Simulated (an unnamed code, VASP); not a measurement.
TiN in VASP and in the unnamed code

```
CELL_PARAMETERS angstrom
0.00000 2.08644 2.08644
2.08644 0.00000 2.08644
2.08644 2.08644 0.00000
ATOMIC_POSITIONS crystal
Ti 0.00000 0.00000 0.00000
N 0.50000 0.50000 0.50000
```

Alike in both runs: functional LDA; k mesh 8 × 8 × 8; occupations gaussian, width 0.1 eV; no spin polarisation.

The unnamed code relaxed the structure, and its values are those at the end. VASP's run is a single point on that final structure, the one shown.

|  | VASP | unnamed code |
| --- | --- | --- |
| version | VASP 6.6.1 | unnamed code |
| potentials or method | VASP PAW LDA potentials, release 64 (Ti_sv, N), cutoff 600 eV | scalar-relativistic, plane waves, PAW |
| valence electrons in the cell | 17 | 17 |

```tsv
	VASP	unnamed code	unnamed code less VASP
gap on the k mesh at the Fermi level (eV)	none	none	-
pressure (GPa)	0.9	0.0	-0.96
```

LDA's correlation is that of Perdew and Zunger in VASP and of Perdew and Wang (1992) in the unnamed code. A gap of «none» marks a metal or a gap that the smearing closes.

Time and hardware:

|  | VASP | unnamed code |
| --- | --- | --- |
| wall time | not given | 1.7 s |
| run on | 1 core | 4 threads |
| processor | Intel Xeon Platinum 8488C (Sapphire Rapids) | Arm Neoverse V1 |
| launch command | `mpirun -np 1 vasp_std > vasp.out` | `dft run input.yaml --threads 4 --pin off --max-ram 11264MiB --backend cpu --events-out ev --progress --plain --runs-dir out` |

Each time is that of a single run on a shared host, so it is rough. The unnamed code's time covers its whole relaxation, of 4 steps. The unnamed code was a development build. These times show the scale of the cost.
